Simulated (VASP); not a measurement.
## Nb4H: relaxation of the atoms with PBE

System: Nb4H, a slab with vacuum.

```xyz
5
Lattice="2.9829 0.0000 0.0000 0.0000 4.2185 0.0000 0.0000 0.0000 19.8128" Properties=species:S:1:pos:R:3 pbc="T T T"
Nb    1.4915    2.1092    4.0000
Nb    0.0000    0.0000    5.4915
Nb    1.4915    2.1092    7.0724
Nb    0.0000    0.0000    8.3128
H     0.4972    1.6874    8.6728
```

| Item | Value |
| --- | --- |
| Program | VASP 6.6.1 |
| Task | relaxation of the atoms |
| Functional | PBE |
| Potentials or basis | VASP PAW PBE potentials, release 64 (Nb_sv, H) |
| Cutoff | 520 eV |
| k mesh | 9 × 6 × 1 |
| Occupations | gaussian, width 0.1 eV |
| Spin | no spin polarisation |
| Dipole correction | yes |
| Atoms held fixed (from 0) | [0, 1, 2, 3] |
| Further INCAR settings | ALGO = Fast; EDIFF = 1e-06; IBRION = 2; EDIFFG = -0.025; NSW = 36 |
| Atoms held along some axes (from 0) | atom 4 along a and b |

```yaml
Energy_gained_by_relaxing: 0.1 meV/atom
Ionic_steps: 3
Band_gap_on_the_k_mesh: zero (an odd number of electrons rules out a gap without spin polarisation)
```

The path:
```
step  energy change (eV)  largest force on free atoms (eV/Å)  pressure (GPa)
   1              0.0000                              0.0782           -1.89
   2             -0.0002                              0.0585           -1.86
   3             -0.0007                              0.0242           -1.89
```

Final structure:
```yaml
crystal:
  lattice:
    - [2.98290, 0.00000, 0.00000]
    - [0.00000, 4.21846, 0.00000]
    - [0.00000, 0.00000, 19.81277]
  atoms:
    - { symbol: Nb, position: [0.50000, 0.50000, 0.20189] }
    - { symbol: Nb, position: [0.00000, 0.00000, 0.27717] }
    - { symbol: Nb, position: [0.50000, 0.50000, 0.35696] }
    - { symbol: Nb, position: [0.00000, 0.00000, 0.41957] }
    - { symbol: H, position: [0.16667, 0.40000, 0.43849] }
```

Levels at points of the mesh, in eV from the Fermi level:
```csv
k point,band 23,band 24,band 25,band 26,band 27,band 28,band 29,band 30,band 31
"(0.00, 0.00, 0.00)",-0.99,-0.58,-0.41,-0.27,0.17,0.19,0.41,0.89,1.44
"(0.00, 0.50, 0.00)",-1.27,-0.49,-0.37,-0.02,0.23,0.33,0.43,0.52,1.28
```

Wall time 14 min on 4 MPI ranks on Oxide Virtual Turin-like Processor, on a shared host, peak memory 0.45 GiB a rank.
